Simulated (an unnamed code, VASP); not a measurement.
# InSe: VASP beside the unnamed code

INCAR

```
SYSTEM = InSe
  PREC = Accurate
  ENCUT = 600
  EDIFF = 1E-6
  ISMEAR = 0
  SIGMA = 0.1
  LREAL = .False.
  LASPH = .True.
  NELM = 60
  ALGO = Normal
  ISIF = 3
  LWAVE = .False.
  LCHARG = .False.
  GGA = PE
  IBRION = 2
  NSW = 80
  EDIFFG = -0.025
```

File KPOINTS:

```
regular mesh
0
Gamma
  6 6 1
  0 0 0
```

Contents of POSCAR:

```
InSe
1.0
    4.0715185349     -0.0392431640      0.0029912322
   -2.0697448444      3.5250689511      0.0424907496
    0.0136959404      0.2325568718     18.2652592277
In Se
4 4
Direct
    0.3153933858      0.6552925864      0.1744863972
    0.6692985524      0.3214071464      0.6741149365
    0.3382415319      0.6735853556      0.3293161984
    0.6720714483      0.3470462253      0.8226149226
    0.3454035961      0.6923754541      0.6056535168
    0.6583506585      0.3262901304      0.1051064142
    0.3263460451      0.6543996549      0.8910807121
    0.6748947818      0.3296034468      0.3976269022
```

Input for the unnamed code:

```yaml
crystal:
  lattice:
    - [4.0715184406, -0.0392431631, 0.0029912321]
    - [-2.0697447965, 3.5250688696, 0.0424907486]
    - [0.013695939, 0.2325568472, 18.2652572935]
  atoms:
    - { symbol: In, position: [0.3153933854, 0.6552925862, 0.174486389] }
    - { symbol: In, position: [0.6692985524, 0.3214071461, 0.6741149282] }
    - { symbol: In, position: [0.3382415321, 0.6735853558, 0.329316207] }
    - { symbol: In, position: [0.6720714484, 0.3470462257, 0.8226149305] }
    - { symbol: Se, position: [0.3454035963, 0.6923754547, 0.6056534983] }
    - { symbol: Se, position: [0.6583506583, 0.3262901302, 0.1051063956] }
    - { symbol: Se, position: [0.3263460449, 0.6543996546, 0.8910807303] }
    - { symbol: Se, position: [0.674894782, 0.3296034468, 0.397626921] }
basis:
  ecutwfc: 420
kpoints:
  mp_grid: { grid: [6, 6, 1] }
hamiltonian:
  xc: pbe
scf:
  occupations: { method: gaussian, width: 0.1 }
  lower_state_search: "off"
output:
  forces: true
  stress: true
  eigenvalues: true
relax:
  adjacent_minimum: "off"
  f_tol: 0.025
  max_steps: 60
  cell: { stress_tol: 0.25 }
```

Change from the starting cell: cell x1, atoms moved at random (sigma 0.05 Å) and cell strained at random (1.5 %), then relaxed without symmetry.

Alike in both runs: task relaxation of cell and atoms; functional PBE; k mesh 6 × 6 × 1; occupations gaussian, width 0.1 eV; no spin polarisation.

```csv
,VASP,unnamed code
version,VASP 6.6.1,unnamed code
potentials or method,"VASP PAW PBE potentials, release 64 (In_d, Se)","scalar-relativistic, plane waves, PAW"
plane-wave cutoff (eV),600,420
valence electrons in the cell,76,116
```

|  | VASP | unnamed code | unnamed code less VASP |
| --- | --- | --- | --- |
| gap on the k mesh at the Fermi level, each at its own relaxed structure (eV) | 0.74 | 0.79 | +0.047 |
| relaxed volume (Å³/atom) | 33.61 | 33.75 | +0.139 |
| relaxed length of the cell vector where the two differ most in proportion (Å) | 18.579 | 18.687 | +0.1087 |

VASP's potentials hold 76 valence electrons a cell and the unnamed code's 116, so a difference there can come from the potentials and not from the codes.

Cost of the runs:

- unnamed code: 168 s of wall time on 1 thread of an Intel Xeon Platinum 8259CL (Skylake/Cascade Lake), started by `dft run input.yaml --threads 1 --pin off --max-ram 2560MiB --backend cpu --events-out ev --progress --plain --runs-dir out`.

Each run was timed once on a shared host, so it is rough. The unnamed code's time covers its whole relaxation, of 4 steps. The unnamed code was a development build. These times show the scale of the cost.
